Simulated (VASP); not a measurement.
A run of VASP 6.6.1:

The input INCAR:

```
ALGO = Normal
EDIFF = 1E-7
EDIFFG = -0.008
ENCUT = 500
GGA = RE
GGA_COMPAT = False
IBRION = 2
ISIF = 3
ISMEAR = 0
IVDW = 13
LASPH = True
LCHARG = False
LREAL = False
LWAVE = False
NELM = 120
NELMIN = 4
NSW = 70
PREC = Accurate
PSTRESS = 80.0
SIGMA = 0.1
```

Contents of KPOINTS:

```
k-points
0
Gamma
  18 18 18
```

File POSCAR:

```
Au
1.0
    0.0000000000      2.0132921315      2.0132921315
    2.0132921315      0.0000000000      2.0132921315
    2.0132921315      2.0132921315      0.0000000000
Au
1
Direct
    0.0000000000      0.0000000000      0.0000000000
```

Potentials or basis: VASP PAW PBE potentials, release 64 (Au).

Run with:

```console
$ cat potpaw_PBE.64/Au/POTCAR > POTCAR
$ mpirun -np 1 vasp_std > vasp.out
```

Hardware: 1 thread of AMD EPYC 7R13 Processor (Zen 3), with other jobs on the host.

**Question.** Estimate the wall time of this run.

**Answer.** It took 68 s on 1 thread of AMD EPYC 7R13 Processor (Zen 3), with other jobs on the host, peak memory 0.14 GiB. Counts: scf iterations 25, k points 195, ion steps 3.
